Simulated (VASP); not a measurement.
SiGe, 4 atoms in the cell. It takes space group R-3m (No. 166, trigonal). The conventional cell has a = 3.921 Å, b = 3.921 Å, c = 19.217 Å, α = 90.00°, β = 90.00°, γ = 120.00°. Within 3.2 Å of Ge (site symmetry 3m) lie 1 Si at 2.40 Å and 3 Ge at 2.42 Å. Within 3.1 Å of Si (site symmetry 3m) lie 3 Si at 2.38 Å and 1 Ge at 2.40 Å. 

* Program: VASP 6.6.1
* Task: single point
* Functional: PBEsol
* Potentials or basis: VASP PAW PBE potentials, release 64 (Ge_d, Si)
* Cutoff: 500 eV
* k mesh: 6 × 6 × 6
* Occupations: gaussian, width 0.02 eV
* Spin: no spin polarisation
* Dipole correction: no
* Further INCAR settings: ALGO = Normal; EDIFF = 1e-06; NBANDS = 26

Potentials or basis: VASP PAW PBE potentials, release 64 (Ge_d, Si).

Launch:

```console
$ cat potpaw_PBE.64/Ge_d/POTCAR potpaw_PBE.64/Si/POTCAR > POTCAR
$ mpirun -np 1 vasp_std > vasp.out
```

Hardware: 1 thread of Intel(R) Xeon(R) Processor (Emerald Rapids), on a shared host.

**Question.** Estimate the wall time of this run.

**Answer.** Run time: 62 s on 1 thread of Intel(R) Xeon(R) Processor (Emerald Rapids), with other jobs on the host, peak memory 0.25 GiB. Counts: scf iterations 12, k points 32.
